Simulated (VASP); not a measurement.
# Al7Co8 (P1) in VASP: a series of runs, part 2 of 2

VASP 6.6.1. The steps go on from the part before.

### 3 Single point, PBE (atoms taken out)

INCAR reads:

```
SYSTEM = Al7Co8
ALGO = Normal
EDIFF = 1E-6
ENCUT = 600
GGA = PE
GGA_COMPAT = .FALSE.
ISIF = 2
ISMEAR = 0
LASPH = .TRUE.
LCHARG = .TRUE.
LELF = .TRUE.
LREAL = .FALSE.
LVHAR = .TRUE.
LWAVE = .FALSE.
NBANDS = 60
NELM = 120
PREC = Accurate
SIGMA = 0.1
```

KPOINTS reads:

```
k-points
0
G
  7 6 6
  0 0 0
```

POSCAR reads:

```
Al7Co8
1.0
   -0.0008600000      0.0010220000     -5.6685550000
    5.6371890000      0.0068600000     -2.8334180000
   -0.0067790000     -5.6384480000     -2.8332560000
Al Co
7 8
Direct
    0.5002706165      0.5009115290      0.5006191723
    0.2511487655      0.5010833266      0.9990152921
    0.7492377658      0.5007206280      0.0019791219
    0.2513345749      0.9991662374      0.5005854352
    0.7494108644      0.0023231120      0.5001651823
    0.5001615429      0.0008722642      0.0005840571
    0.0001198209      0.0008283341      0.0006761125
    0.4889953255      0.2554520228      0.2550887168
    0.0025529999      0.2557173648      0.2553063800
    0.2434890263      0.2552192624      0.7466915504
    0.7569144953      0.2545725212      0.7461499282
    0.2436183823      0.7468754519      0.2548762796
    0.7569232115      0.7464369191      0.2543760300
    0.5110949984      0.7465790880      0.7461137450
    0.9978684840      0.7461706394      0.7456765048
```

Potentials or basis: VASP PAW PBE potentials, release 64 (Al, Co).

On the command line:

```console
$ cat potpaw_PBE.64/Al/POTCAR potpaw_PBE.64/Co/POTCAR > POTCAR
$ mpirun -np 1 vasp_std > vasp.out
```

OUTCAR:

```text
SYSTEM = Al7Co8
   EDIFF = 1E-6
   ENCUT = 600
   GGA = PE
   ISIF = 2
   ISMEAR = 0
   LASPH = .TRUE.
   LREAL = .FALSE.
   NELM = 120
   PREC = Accurate

 ion  position               nearest neighbor table
   1  0.500  0.501  0.501-  14 2.44   8 2.44   9 2.44  15 2.44  13 2.44  11 2.44  12 2.44  10 2.44
                             4 2.81   2 2.81   5 2.81   3 2.81
   2  0.251  0.501  0.999-  13 2.43  12 2.43   8 2.43   9 2.43  10 2.46  11 2.46  14 2.46  15 2.47
                             1 2.81   7 2.82   6 2.82   3 2.83   3 2.84
   3  0.749  0.501  0.002-  10 2.43  11 2.43  14 2.43  15 2.43  13 2.46  12 2.46   8 2.46   9 2.47
                             1 2.81   7 2.82   6 2.82   2 2.83   2 2.84
   4  0.251  0.999  0.501-  11 2.43  10 2.43   8 2.43   9 2.43  12 2.46  13 2.46  14 2.46  15 2.47
                             1 2.81   6 2.82   7 2.82   5 2.83   5 2.84
   5  0.749  0.002  0.500-  12 2.43  13 2.43  15 2.43  14 2.43  11 2.46   8 2.46  10 2.46   9 2.47
                             1 2.81   7 2.82   6 2.82   4 2.83   4 2.84
   6  0.500  0.001  0.001-  14 2.45   8 2.45   9 2.45  15 2.45  11 2.50  13 2.50  10 2.50  12 2.50
                             4 2.82   3 2.82   2 2.82   5 2.82   7 2.83   7 2.83
   7  0.000  0.001  0.001-  13 2.45  12 2.45  11 2.45  10 2.45  14 2.49   8 2.50   9 2.50  15 2.50
                             5 2.82   2 2.82   3 2.82   4 2.82   6 2.83   6 2.83
   8  0.489  0.255  0.255-   2 2.43   4 2.43   1 2.44   6 2.45   5 2.46   3 2.46   7 2.50   9 2.76
                            12 2.77  10 2.77  13 2.87  11 2.87   9 2.91
   9  0.003  0.256  0.255-   2 2.43   4 2.43   1 2.44   6 2.45   5 2.47   3 2.47   7 2.50   8 2.76
                            13 2.77  11 2.77  10 2.87  12 2.87   8 2.91
  10  0.243  0.255  0.747-   3 2.43   4 2.43   1 2.44   7 2.45   2 2.46   5 2.46   6 2.50  11 2.76
                            15 2.77   8 2.77  14 2.87   9 2.87  11 2.91
  11  0.757  0.255  0.746-   4 2.43   3 2.43   1 2.44   7 2.45   5 2.46   2 2.46   6 2.50  10 2.76
                             9 2.77  14 2.77  15 2.87   8 2.87  10 2.91
  12  0.244  0.747  0.255-   5 2.43   2 2.43   1 2.44   7 2.45   4 2.46   3 2.46   6 2.50  13 2.76
                            15 2.77   8 2.77   9 2.87  14 2.87  13 2.91
  13  0.757  0.746  0.254-   2 2.43   5 2.43   1 2.44   7 2.45   3 2.46   4 2.46   6 2.50  12 2.76
                             9 2.77  14 2.77  15 2.87   8 2.87  12 2.91
  14  0.511  0.747  0.746-   3 2.43   5 2.43   1 2.44   6 2.45   4 2.46   2 2.46   7 2.49  15 2.76
                            13 2.77  11 2.77  10 2.87  12 2.87  15 2.91
  15  0.998  0.746  0.746-   5 2.43   3 2.43   1 2.44   6 2.45   4 2.47   2 2.47   7 2.50  14 2.76
                            12 2.77  10 2.77  11 2.87  13 2.87  14 2.91

  Warning from LATTYP: Got some problem with cell dimensions!
  Tried to take original basis but could not verify dimensions!
  LATTYP: Found a triclinic cell.
 ALAT       =    10.2044455238
 B/A-ratio  =     0.5554985956
 C/A-ratio  =     0.7805192541
 COS(alpha) =     0.0004709319
 COS(beta)  =     0.3907449906
 COS(gamma) =     0.8334475320

  Lattice vectors:

 A1 = (   0.0050590000,   5.6404920000,  -8.5038540000)
 A2 = (  -0.0008600000,   0.0010220000,  -5.6685550000)
 A3 = (  -5.6312700000,   5.6326100000,  -0.0018810000)

Analysis of symmetry for initial positions (statically):
=====================================================================
 Subroutine PRICEL returns:
 Original cell was already a primitive cell.

 Routine SETGRP: Setting up the symmetry group for a
 triclinic supercell.

 Subroutine GETGRP returns: Found  1 space group operations
 (whereof  1 operations were pure point group operations)
 out of a pool of  2 trial point group operations.

[... 137 lines left out ...]
   LASPH  =      T    aspherical Exc in radial PAW
   ENCUT  =  600.0 eV  44.10 Ry    6.64 a.u.  11.32 12.60 12.60*2*pi/ulx,y,z
   NELM   =    120;   NELMIN=  2; NELMDL= -5     # of ELM steps
   EDIFF  = 0.1E-05   stopping-criterion for ELM
   LREAL  =      F    real-space projection
   EDIFFG = 0.1E-04   stopping-criterion for IOM
   NSW    =      0    number of steps for IOM
   IBRION =     -1    ionic relax: 0-MD 1-quasi-New 2-CG
   NFREE  =      0    steps in history (QN), initial steepest desc. (CG)
   ISIF   =      2    stress and relaxation
   ISYM   =      2    0-nonsym 1-usesym 2-fastsym
   POTIM  = 0.5000    time-step for ionic-motion
   TEBEG  =    0.0;   TEEND  =   0.0 temperature during run
   PSTRESS=    0.0 pullay stress
   NELECT =      93.0000    total number of electrons
   NUPDOWN=      -1.0000    fix difference up-down
   EMIN   =  10.00;   EMAX   =-10.00  energy-range for DOS
   EFERMI =   0.00;   METHOD = LEGACY
   ISMEAR =     0;   SIGMA  =   0.10  broadening in eV -4-tet -1-fermi 0-gaus
   EFERMI_NEDOS =   21; number of points for ismear=-14 and -15
   IALGO  =     38    algorithm
   IMIX   =      4    mixing-type and parameters
     AMIX     =   0.40;   BMIX     =  1.00
     AMIX_MAG =   1.60;   BMIX_MAG =  1.00
  volume/ion in A,a.u.               =      12.01        81.07
  Fermi-wavevector in a.u.,A,eV,Ry     =   1.313148  2.481490 23.461309  1.724358
  Thomas-Fermi vector in A             =   2.443491
   LORBIT       =      0    0 simple, 1 ext, 2 COOP (PROOUT), +10 PAW based schemes
   GGA     = PE    functional components
   LHFCALC =     F    Hartree Fock is set to
   AEXX    =    0.0000 exact exchange contribution
   IVDW    =     0    specifies the selected vdW correction
   LEPSILON=     F    determine dielectric tensor
   LRPA    =     F    only Hartree local field effects (RPA)
 non-spin polarized calculation
 Gauss-broadening in eV      SIGMA  =   0.10
  energy-cutoff  :      600.00
  volume of cell :      180.20
 maximum number of plane-waves:      6056
 NGX is ok and might be reduce to    48

 number of electron      93.0000009 magnetization

 Free energy of the ion-electron system (eV)
  ---------------------------------------------------
  ext. energy  EPLUGINS =         0.00000000
  ---------------------------------------------------
  free energy    TOTEN  =       -88.85686741 eV

  energy without entropy =      -88.82387025  energy(sigma->0) =      -88.84036883

 E-fermi :   9.4849     XC(G=0): -12.0771

 val. band max:        9.4848627544   @ k =  -0.1429   0.3333   0.0000
 cond. band min:       9.4928901737   @ k =   0.2857   0.5000   0.5000
 fundamental gap:      0.0080274193
 Fermi energy:         9.4848680581

 k-point     1 :       0.0000    0.0000    0.0000
  band No.  band energies     occupation
      1      -0.9094      2.00000
      2       3.1903      2.00000
      3       3.4890      2.00000
      4       3.4895      2.00000
      5       3.5874      2.00000
      6       4.3326      2.00000
[... 1453 lines left out ...]
     57      14.0379      0.00000
     58      14.4722      0.00000

 [... further k-points ...]

 [bands above 58 left out]

------------------------ aborting loop because EDIFF is reached ----------------------------------------

  FORCE on cell =-STRESS in cart. coord.  units (eV):
  Direction    XX          YY          ZZ          XY          YZ          ZX
  --------------------------------------------------------------------------------------
  -------------------------------------------------------------------------------------
  Total        0.1783158      0.1262533     -0.9399599     -0.2594085      0.0124816     -0.0073498
  in kB        1.5853824      1.1225009     -8.3570590     -2.3063667      0.1109724     -0.0653460
  external PRESSURE =      -1.8830586 kB  Pullay stress =       0.0000000 kB

 VOLUME and BASIS-vectors are now :
 -----------------------------------------------------------------------------
  energy-cutoff  :      600.00
  volume of cell :      180.20
      direct lattice vectors                 reciprocal lattice vectors
    -0.000860000  0.001022000 -5.668555000    -0.088762967  0.088736836 -0.176382336
     5.637189000  0.006860000 -2.833418000     0.177380077 -0.000199720 -0.000026947
    -0.006779000 -5.638448000 -2.833256000     0.000199720 -0.177337927 -0.000032003

 POSITION                                       TOTAL-FORCE (eV/Angst)
 -----------------------------------------------------------------------------------
      2.81991     -2.81877     -5.67349        -0.005185      0.000078      0.003596
      2.81771     -5.62920     -5.67390        -0.004857     -0.017897      0.010244
      2.82200     -0.00696     -5.67145        -0.001939      0.026080     -0.009785
      5.62888     -2.81541     -5.67405         0.035965     -0.004447      0.010477
      0.00906     -2.81937     -5.67176        -0.020808     -0.010273     -0.006316
      0.00448     -0.00278     -2.83932         0.001304      0.002743     -0.001309
      0.00466     -0.00381     -0.00494         0.005422      0.006865     -0.000351
      1.43788     -1.43605     -4.21843         0.016461     -0.017801     -0.072604
      1.43979     -1.43777     -1.46237         0.008192     -0.011573      0.089626
      1.43345     -4.20818     -4.21894         0.010826      0.039666     -0.076028
      1.42936     -4.20461     -7.12596         0.040768      0.010852      0.071484
      4.20834     -1.43173     -4.21930        -0.033358     -0.013124     -0.076448
      4.20543     -1.42839     -7.12634        -0.012196     -0.035614      0.076152
      4.20311     -4.20128     -7.12647        -0.026293      0.019651      0.067858
      4.20039     -4.19832     -9.88338        -0.014303      0.004794     -0.086596
 -----------------------------------------------------------------------------------
    total drift:                                0.000121      0.000064     -0.000117

  FREE ENERGIE OF THE ION-ELECTRON SYSTEM (eV)
  ---------------------------------------------------
  free  energy   TOTEN  =       -88.8568674066 eV

  energy  without entropy=      -88.8238702541  energy(sigma->0) =      -88.84036883
```

Wall time 72 min (1 thread of Oxide Virtual Turin-like, shared host); peak memory 1.1 GiB.

Results:

```
Free energy            : -88.8569 eV
Pressure               : -0.2 GPa
Largest force          : 0.091 eV/Å
Band gap on the k mesh : zero (an odd number of electrons rules out a gap without spin polarisation)
```

Forces in eV/Å, atoms in the order of the input:
```
Al  -0.005  0.000  0.004
Al  -0.005 -0.018  0.010
Al  -0.002  0.026 -0.010
Al   0.036 -0.004  0.010
Al  -0.021 -0.010 -0.006
Al   0.001  0.003 -0.001
Al   0.005  0.007  0.000
Co   0.016 -0.018 -0.073
Co   0.008 -0.012  0.090
Co   0.011  0.040 -0.076
Co   0.041  0.011  0.071
Co  -0.033 -0.013 -0.076
Co  -0.012 -0.036  0.076
Co  -0.026  0.020  0.068
Co  -0.014  0.005 -0.087
```

Levels at points of the mesh, in eV from the Fermi level:
```
           k point  band 44  band 45  band 46  band 47  band 48  band 49  band 50  band 51
(0.00, 0.00, 0.00)    -0.17    -0.13     0.12     0.12     0.26     0.29     0.74     0.76
(0.00, 0.50, 0.00)    -0.27     0.26     0.27     0.56     0.59     0.64     0.81     0.96
(0.00, 0.00, 0.50)    -0.27     0.26     0.26     0.56     0.59     0.64     0.81     0.96
(0.00, 0.50, 0.50)    -0.21    -0.19     0.24     0.24     0.27     0.30     0.79     2.26
```

Caveat: the cell differs from its parent crystal (atoms taken out); the run has no spin polarisation.

### 4 Relaxation of cell and atoms, PBE (atoms taken out)

INCAR reads:

```
SYSTEM = Al7Co8
PREC = Accurate
ENCUT = 600
EDIFF = 1E-7
ISMEAR = 0
SIGMA = 0.1
LREAL = .FALSE.
LASPH = .TRUE.
NELM = 120
ALGO = Normal
ISIF = 3
LWAVE = .FALSE.
LCHARG = .FALSE.
GGA = PE
IBRION = 2
NSW = 45
EDIFFG = -0.04
ISYM = 0
GGA_COMPAT = .FALSE.
NELMIN = 4
```

KPOINTS reads:

```
regular mesh
0
G
  5 4 4
  0 0 0
```

POSCAR reads:

```
Al7Co8
1.0
   -0.0003652104      0.0006620054     -5.6631252436
    5.6409063323      0.0073228699     -2.8311974114
   -0.0071744723     -5.6406837974     -2.8309006163
Al Co
7 8
Direct
    0.5005031190      0.4987591116      0.4998143798
    0.9980287235      0.5022429381      0.4992325634
    0.2493272940      0.5005074106      0.9994698096
    0.7492750673      0.5005297108      0.9994640992
    0.7491130921      0.0005112192      0.4994990861
    0.5005210663      0.0007822407      0.9977425615
    0.9980598552      0.0001962034      0.0012273798
    0.4925534737      0.2473721542      0.2535901290
    0.0061822044      0.2461334461      0.2528593624
    0.2466343711      0.2459744238      0.7450290066
    0.7605712233      0.2459523054      0.7449476105
    0.2516687586      0.7551848406      0.2542179483
    0.7381744602      0.7548288515      0.2538357985
    0.4923842440      0.7547720288      0.7462658656
    0.0061015178      0.7538251782      0.7451890344
```

On the command line:

```console
$ cat potpaw_PBE.64/Al/POTCAR potpaw_PBE.64/Co/POTCAR > POTCAR
$ mpirun -np 1 vasp_std > vasp.out
```

Wall time 39 min (1 thread of Oxide Virtual Turin-like, shared host); peak memory 0.56 GiB.

The run converged. Its results:

* Free energy: -88.8644 eV
* Relaxed volume: 11.98 Å³/atom
* Relaxed cell: a = 5.655 Å, b = 6.306 Å, c = 6.306 Å, α = 78.44°, β = 63.37°, γ = 63.37°
* Space group after relaxing (to 0.1 Å): I4/mmm (No. 139)
* Energy gained by relaxing: 0.1 meV/atom
* Ionic steps: 2
* Pressure after relaxing: 0.2 GPa
* Largest force after relaxing: 0.038 eV/Å
* Band gap on the k mesh: zero (an odd number of electrons rules out a gap without spin polarisation)

Forces on the atoms (eV/Å):
```
Al   0.034  0.002  0.017
Al  -0.034 -0.001 -0.017
Al   0.000  0.000  0.001
Al   0.000 -0.001  0.000
Al   0.000  0.000 -0.004
Al  -0.001 -0.034  0.017
Al   0.002  0.034 -0.017
Co  -0.034 -0.009 -0.015
Co  -0.002 -0.029  0.019
Co   0.000  0.001 -0.036
Co   0.001 -0.001  0.023
Co  -0.003  0.005  0.035
Co   0.004 -0.004 -0.024
Co   0.005  0.032 -0.018
Co   0.030  0.004  0.018
```

Step by step:
```
step  energy change (eV)  largest force (eV/Å)  pressure (GPa)  volume (Å³)
   1              0.0000                0.0750           -0.26       180.21
   2             -0.0018                0.0382            0.22       179.71
```

Final structure:
```
CELL_PARAMETERS angstrom
-0.00062 0.00084 -5.65548
5.63667 0.00244 -2.82712
-0.00233 -5.63655 -2.82690
ATOMIC_POSITIONS crystal
Al 0.50028 0.49897 0.49977
Al 0.99828 0.50202 0.49925
Al 0.24930 0.50050 0.99948
Al 0.74926 0.50052 0.99948
Al 0.74911 0.00051 0.49949
Al 0.50028 0.00075 0.99798
Al 0.99828 0.00023 0.00102
Co 0.49315 0.24686 0.25364
Co 0.00553 0.24619 0.25329
Co 0.24727 0.24590 0.74491
Co 0.76029 0.24590 0.74490
Co 0.25116 0.75520 0.25422
Co 0.73840 0.75497 0.25397
Co 0.49304 0.75476 0.74577
Co 0.00547 0.75427 0.74521
```

Levels at points of the mesh, in eV from the Fermi level:
```csv
k point,band 44,band 45,band 46,band 47,band 48,band 49,band 50,band 51
"(0.00, 0.00, 0.00)",-0.11,-0.07,0.17,0.17,0.30,0.35,0.81,0.83
"(0.00, 0.50, 0.00)",-0.21,0.32,0.32,0.62,0.67,0.68,0.85,1.02
"(0.00, 0.00, 0.50)",-0.21,0.32,0.32,0.62,0.67,0.68,0.85,1.02
"(0.00, 0.50, 0.50)",-0.17,-0.14,0.30,0.30,0.34,0.34,0.86,2.31
```

Caveat: the cell differs from its parent crystal (atoms taken out); the run has no spin polarisation. Spin polarisation is off, so any magnetic state and its effect on volume and gap are missing.

The gap in the log of VASP goes by the Fermi energy; the results here count the filled bands.